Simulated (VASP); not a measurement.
# Te2Pt (P-3m1) in VASP: single point with HSE06

Aim: the single point of Te2Pt with HSE06.

Program: VASP 6.6.1. These are calculated values, not measurements. Logs are shortened: lines on timing, memory, paths and dates and some standing lists are left out, and cuts for length are marked.

### Step 1. The cell of the first run

Symmetry: P-3m1, No. 164, trigonal system. Conventional cell: a = 4.038 Å, b = 4.038 Å, c = 5.311 Å, α = 90.00°, β = 90.00°, γ = 120.00°. Within 3.6 Å of Pt (site symmetry -3m) lie 6 Te at 2.70 Å. Te (site symmetry 3m) has 3 Pt at 2.70 Å and 6 Te at 3.48 to 3.59 Å within 3.6 Å.

### Step 2. Single point, HSE06

File POSCAR:

```
Te2Pt
1.0
    4.0381770491      0.0000000000      0.0000000000
   -2.0190885245      3.4971639095      0.0000000000
    0.0000000000      0.0000000000      5.3109615669
Pt Te
1 2
Direct
    0.0000000000      0.0000000000      0.0000000000
    0.3333333333      0.6666666667      0.2568463258
    0.6666666667      0.3333333333      0.7431536742
```

File INCAR.step1:

```
SYSTEM = Te2Pt
ALGO = Normal ; EDIFF = 1E-5
ENCUT = 400 ; GGA = PE
GGA_COMPAT = .False. ; ISIF = 2
ISMEAR = -1 ; LASPH = .True.
LREAL = .False. ; LWAVE = .True.
NBANDS = 18 ; NELM = 120
PREC = Accurate ; SIGMA = 0.02
```

File INCAR.step2:

```
SYSTEM = Te2Pt
ALGO = Normal ; EDIFF = 1E-6
ENCUT = 400 ; GGA = PE
GGA_COMPAT = .False. ; HFSCREEN = 0.2079
ISIF = 2 ; ISMEAR = -1
ISTART = 1 ; LASPH = .True.
LCHARG = .True. ; LELF = .True.
LHFCALC = .True. ; LREAL = .False.
LVHAR = .True. ; LWAVE = .False.
NBANDS = 18 ; NELM = 120
PREC = Accurate ; PRECFOCK = Normal
SIGMA = 0.02
```

File KPOINTS:

```
k-points
0
Gamma
  6 6 4
  0 0 0
```

Potentials or basis: VASP PAW PBE potentials, release 64 (Pt, Te).

Launch:

```
cat potpaw_PBE.64/Pt/POTCAR potpaw_PBE.64/Te/POTCAR > POTCAR
cp INCAR.step1 INCAR
mpirun -np 1 vasp_std > vasp.out
cp INCAR.step2 INCAR
mpirun -np 1 vasp_std > vasp.out
```

OUTCAR:

```text
SYSTEM = Te2Pt
   EDIFF = 1E-6
   ENCUT = 400
   GGA = PE
   HFSCREEN = 0.2079
   ISIF = 2
   ISMEAR = -1
   ISTART = 1
   LASPH = .True.
   LHFCALC = .True.
   LREAL = .False.
   NELM = 120
   PREC = Accurate
   PRECFOCK = Normal

 ion  position               nearest neighbor table
   1  0.000  0.000  0.000-   2 2.70   3 2.70   2 2.70   3 2.70   3 2.70   2 2.70
   2  0.333  0.667  0.257-   1 2.70   1 2.70   1 2.70   3 3.48   3 3.48   3 3.48   3 3.59   3 3.59
                             3 3.59
   3  0.667  0.333  0.743-   1 2.70   1 2.70   1 2.70   2 3.48   2 3.48   2 3.48   2 3.59   2 3.59
                             2 3.59

  LATTYP: Found a hexagonal cell.
 ALAT       =     4.0381770491
 C/A-ratio  =     1.3151878935

  Lattice vectors:

 A1 = (   4.0381770491,   0.0000000000,   0.0000000000)
 A2 = (  -2.0190885245,   3.4971639095,   0.0000000000)
 A3 = (   0.0000000000,   0.0000000000,   5.3109615669)

Analysis of symmetry for initial positions (statically):
=====================================================================
 Subroutine PRICEL returns:
 Original cell was already a primitive cell.

 Routine SETGRP: Setting up the symmetry group for a
 hexagonal supercell.

 Subroutine GETGRP returns: Found 12 space group operations
 (whereof 12 operations were pure point group operations)
 out of a pool of 24 trial point group operations.

The static configuration has the point symmetry D_3d.

Analysis of symmetry for dynamics (positions and initial velocities):
=====================================================================
 Subroutine PRICEL returns:
 Original cell was already a primitive cell.

 Routine SETGRP: Setting up the symmetry group for a
 hexagonal supercell.

 Subroutine GETGRP returns: Found 12 space group operations
 (whereof 12 operations were pure point group operations)
 out of a pool of 24 trial point group operations.

The dynamic configuration has the point symmetry D_3d.

 Subroutine INISYM returns: Found 12 space group operations
 (whereof 12 operations are pure point group operations),
 and found     1 'primitive' translations

----------------------------------------------------------------------------------------

                                     Primitive cell

  volume of cell :      75.0023

  direct lattice vectors                    reciprocal lattice vectors
     4.038177049  0.000000000  0.000000000     0.247636492  0.142972996  0.000000000
    -2.019088524  3.497163909  0.000000000     0.000000000  0.285945991  0.000000000
     0.000000000  0.000000000  5.310961567     0.000000000  0.000000000  0.188289820

  length of vectors
     4.038177049  4.038177049  5.310961567     0.285945991  0.285945991  0.188289820

  position of ions in fractional coordinates (direct lattice)
     0.000000000  0.000000000  0.000000000
     0.333333333  0.666666667  0.256846326
     0.666666667  0.333333333  0.743153674

  ion indices of the primitive-cell ions
   primitive index   ion index
                 1           1
                 2           2
                 3           3

----------------------------------------------------------------------------------------

 KPOINTS: k-points

Automatic generation of k-mesh.
 Grid dimensions read from file:
 generate k-points for:    6    6    4

 Generating k-lattice:

  Cartesian coordinates                     Fractional coordinates (reciprocal lattice)
     0.041272749  0.023828833  0.000000000     0.166666667  0.000000000  0.000000000
     0.000000000  0.047657665  0.000000000     0.000000000  0.166666667  0.000000000
     0.000000000  0.000000000  0.047072455     0.000000000  0.000000000  0.250000000

  Length of vectors
     0.047657665  0.047657665  0.047072455

  Shift w.r.t. Gamma in fractional coordinates (k-lattice)
     0.000000000  0.000000000  0.000000000

 Subroutine IBZKPT returns following result:
 ===========================================

 Found     24 irreducible k-points:

 Following reciprocal coordinates:
            Coordinates               Weight
  0.000000  0.000000  0.000000      1.000000
  0.166667 -0.000000  0.000000      6.000000
  0.333333 -0.000000  0.000000      6.000000
  0.500000 -0.000000  0.000000      3.000000
  0.166667  0.166667  0.000000      6.000000
  0.333333  0.166667  0.000000     12.000000
[... 16 lines left out ...]
  0.333333  0.166667  0.500000     12.000000
  0.333333  0.333333  0.500000      2.000000
   k-points           NKPTS =     24   k-points in BZ     NKDIM =    144   number of bands    NBANDS=     18
   number of dos      NEDOS =    301   number of ions     NIONS =      3
   total plane-waves  NPLWV =  28224
   dimension x,y,z NGX =    28 NGY =   28 NGZ =   36
   dimension x,y,z NGXF=    56 NGYF=   56 NGZF=   72
   ions per type =               1   2
   NGX,Y,Z   is equivalent  to a cutoff of  11.53, 11.53, 11.27 a.u.
   NGXF,Y,Z  is equivalent  to a cutoff of  23.05, 23.05, 22.54 a.u.
 SYSTEM =  Te2Pt
   PREC   = accura    normal or accurate (medium, high low for compatibility)
   ISTART =      1    job   : 0-new  1-cont  2-samecut
   ICHARG =      0    charge: 1-file 2-atom 10-const
   ISPIN  =      1    spin polarized calculation?
   LNONCOLLINEAR =      F non collinear calculations
   LSORBIT =      F    spin-orbit coupling
   LASPH  =      T    aspherical Exc in radial PAW
   ENCUT  =  400.0 eV  29.40 Ry    5.42 a.u.   6.59  6.59  8.66*2*pi/ulx,y,z
   NELM   =    120;   NELMIN=  2; NELMDL=  0     # of ELM steps
   EDIFF  = 0.1E-05   stopping-criterion for ELM
   LREAL  =      F    real-space projection
   EDIFFG = 0.1E-04   stopping-criterion for IOM
   NSW    =      0    number of steps for IOM
   IBRION =     -1    ionic relax: 0-MD 1-quasi-New 2-CG
   NFREE  =      0    steps in history (QN), initial steepest desc. (CG)
   ISIF   =      2    stress and relaxation
   ISYM   =      3    0-nonsym 1-usesym 2-fastsym
   POTIM  = 0.5000    time-step for ionic-motion
   TEBEG  =    0.0;   TEEND  =   0.0 temperature during run
   PSTRESS=    0.0 pullay stress
   NELECT =      22.0000    total number of electrons
   NUPDOWN=      -1.0000    fix difference up-down
   EMIN   =  10.00;   EMAX   =-10.00  energy-range for DOS
   EFERMI =   0.00;   METHOD = LEGACY
   ISMEAR =    -1;   SIGMA  =   0.02  broadening in eV -4-tet -1-fermi 0-gaus
   EFERMI_NEDOS =   21; number of points for ismear=-14 and -15
   IALGO  =     38    algorithm
   IMIX   =      1    mixing-type and parameters
     AMIX     =   0.40;   BMIX     =  1.00
     AMIX_MAG =   1.60;   BMIX_MAG =  1.00
  volume/ion in A,a.u.               =      25.00       168.71
  Fermi-wavevector in a.u.,A,eV,Ry     =   1.087738  2.055526 16.098053  1.183174
  Thomas-Fermi vector in A             =   2.223904
   LORBIT       =      0    0 simple, 1 ext, 2 COOP (PROOUT), +10 PAW based schemes
   GGA     = PE    functional components
   LHFCALC =     T    Hartree Fock is set to
   PRECFOCK=normal    Normal, Fast or Accurate (Low or Medium for compatibility)
   ENCUT4O =  -1.0   cutoff for four orbital integrals eV
   NKREDX  =     1    reduce k-point grid by
   NKREDY  =     1    reduce k-point grid by
   NKREDZ  =     1    reduce k-point grid by
   AEXX    =    0.2500 exact exchange contribution
   HFSCREEN=    0.2079 screening length (either q_TF or 0.3 A-1)
   HFSCREENC=   0.2079 screening length for correlation (either q_TF or 0.3 A-1)
   ENCUTFOCK=  -1.0 apply spherical cutoff to Coloumb kernel
   IVDW    =     0    specifies the selected vdW correction
   LEPSILON=     F    determine dielectric tensor
   LRPA    =     F    only Hartree local field effects (RPA)
 non-spin polarized calculation
  energy-cutoff  :      400.00
  volume of cell :       75.00
 maximum number of plane-waves:      1398
 NGX is ok and might be reduce to    28

 number of electron      22.0000008 magnetization

 Free energy of the ion-electron system (eV)
  ---------------------------------------------------
  ext. energy  EPLUGINS =         0.00000000
  ---------------------------------------------------
  free energy    TOTEN  =       -16.36495662 eV

  energy without entropy =      -16.36384309  energy(sigma->0) =      -16.36439985

 E-fermi :   8.2516     XC(G=0):  -8.6296

 val. band max:        8.2260341006   @ k =   0.0000   0.3333   0.2500
 cond. band min:       8.2858883547   @ k =   0.0000   0.0000   0.2500
 fundamental gap:      0.0598542541
 Fermi energy:         8.2516471379

 k-point     1 :       0.0000    0.0000    0.0000
  band No.  band energies     occupation
      1      -7.1864      2.00000
      2      -3.5944      2.00000
      3       0.5843      2.00000
      4       1.6810      2.00000
      5       1.6810      2.00000
      6       3.5002      2.00000
[... 10 lines left out ...]
     17      14.7483      0.00000
     18      18.2236      0.00000

 k-point     2 :       0.1667   -0.0000    0.0000
  band No.  band energies     occupation
      1      -6.8624      2.00000
      2      -3.7596      2.00000
      3       0.9507      2.00000
      4       1.8642      2.00000
      5       1.8931      2.00000
      6       3.2931      2.00000
[... 10 lines left out ...]
     17      15.3308      0.00000
     18      16.1519      0.00000

 k-point     3 :       0.3333   -0.0000    0.0000
  band No.  band energies     occupation
      1      -5.9941      2.00000
      2      -4.1833      2.00000
      3       1.4758      2.00000
      4       2.0582      2.00000
      5       2.2401      2.00000
      6       2.8200      2.00000
[... 10 lines left out ...]
     17      14.9503      0.00000
     18      16.6878      0.00000

 k-point     4 :       0.5000   -0.0000    0.0000
  band No.  band energies     occupation
      1      -5.1018      2.00000
      2      -4.7615      2.00000
      3       0.6925      2.00000
      4       2.3599      2.00000
      5       2.5140      2.00000
      6       3.7588      2.00000
[... 10 lines left out ...]
     17      14.5423      0.00000
     18      19.3957      0.00000

 k-point     5 :       0.1667    0.1667    0.0000
  band No.  band energies     occupation
      1      -6.2644      2.00000
      2      -4.0314      2.00000
      3       1.5644      2.00000
      4       2.1216      2.00000
      5       2.1556      2.00000
      6       2.6163      2.00000
[... 10 lines left out ...]
     17      16.2668      0.00000
     18      16.8314      0.00000

 k-point     6 :       0.3333    0.1667    0.0000
  band No.  band energies     occupation
      1      -5.3269      2.00000
      2      -4.4756      2.00000
      3       1.0426      2.00000
      4       2.0566      2.00000
      5       2.4608      2.00000
      6       2.7102      2.00000
[... 307 lines left out ...]
 k-point    21 :       0.5000   -0.0000    0.5000
  band No.  band energies     occupation
      1      -5.0557      2.00000
      2      -4.5587      2.00000
      3       0.1708      2.00000
      4       1.8487      2.00000
      5       2.0772      2.00000
      6       2.9923      2.00000
[... 10 lines left out ...]
     17      16.9745      0.00000
     18      18.1461      0.00000

 k-point    22 :       0.1667    0.1667    0.5000
  band No.  band energies     occupation
      1      -5.4726      2.00000
      2      -5.1090      2.00000
      3       1.1750      2.00000
      4       1.6976      2.00000
      5       2.5314      2.00000
      6       2.9631      2.00000
[... 10 lines left out ...]
     17      15.9350      0.00000
     18      16.8044      0.00000

 k-point    23 :       0.3333    0.1667    0.5000
  band No.  band energies     occupation
      1      -4.9594      2.00000
      2      -4.7151      2.00000
      3       0.6877      2.00000
      4       1.4365      2.00000
      5       2.4563      2.00000
      6       3.0945      2.00000
[... 10 lines left out ...]
     17      16.3028      0.00000
     18      17.2796      0.00000

 k-point    24 :       0.3333    0.3333    0.5000
  band No.  band energies     occupation
      1      -4.6855      2.00000
      2      -4.6855      2.00000
      3       1.3723      2.00000
      4       1.3723      2.00000
      5       1.6110      2.00000
      6       3.5154      2.00000
[... 10 lines left out ...]
     17      15.8747      0.00000
     18      16.8792      0.00000

------------------------ aborting loop because EDIFF is reached ----------------------------------------

  FORCE on cell =-STRESS in cart. coord.  units (eV):
  Direction    XX          YY          ZZ          XY          YZ          ZX
  --------------------------------------------------------------------------------------
  -------------------------------------------------------------------------------------
  Total       -0.5385419     -0.5385419     -0.5296993     -0.0000000      0.0000000      0.0000000
  in kB      -11.5041775    -11.5041775    -11.3152838     -0.0000000      0.0000000      0.0000000
  external PRESSURE =     -11.4412129 kB  Pullay stress =       0.0000000 kB

 VOLUME and BASIS-vectors are now :
 -----------------------------------------------------------------------------
  energy-cutoff  :      400.00
  volume of cell :       75.00
      direct lattice vectors                 reciprocal lattice vectors
     4.038177049  0.000000000  0.000000000     0.247636492  0.142972996  0.000000000
    -2.019088524  3.497163909  0.000000000     0.000000000  0.285945991  0.000000000
     0.000000000  0.000000000  5.310961567     0.000000000  0.000000000  0.188289820

 POSITION                                       TOTAL-FORCE (eV/Angst)
 -----------------------------------------------------------------------------------
      0.00000      0.00000      0.00000         0.000000      0.000000      0.000000
     -0.00000      2.33144      1.36410        -0.000000      0.000000     -0.234119
      2.01909      1.16572      3.94686         0.000000      0.000000      0.234119
 -----------------------------------------------------------------------------------
    total drift:                               -0.000000     -0.000000      0.000001

  FREE ENERGIE OF THE ION-ELECTRON SYSTEM (eV)
  ---------------------------------------------------
  free  energy   TOTEN  =       -16.3649566170 eV

  energy  without entropy=      -16.3638430882  energy(sigma->0) =      -16.36439985
```

Run time: 1.6 h. Hardware: 1 thread of Intel Xeon Platinum 8259CL at 2.50GHz (Skylake/Cascade Lake), shared host; peak memory 0.3 GiB.

What came out:

| Item | Value |
| --- | --- |
| Free energy | -16.3650 eV |
| Pressure | -1.1 GPa |
| Largest force | 0.234 eV/Å |
| Band gap on the k mesh | zero (bands 11 and 12 overlap by 1.35 eV) |

Forces in eV/Å, atoms in the order of the input:
```
Pt   0.000  0.000  0.000
Te   0.000  0.000 -0.234
Te   0.000  0.000  0.234
```

Caveat: the PAW data sets were made with another functional, which shifts forces and pressure a little; spin-orbit coupling is left out, which moves the levels of the heavy elements.

The gap in the log of VASP goes by the Fermi energy; the results here count the filled bands.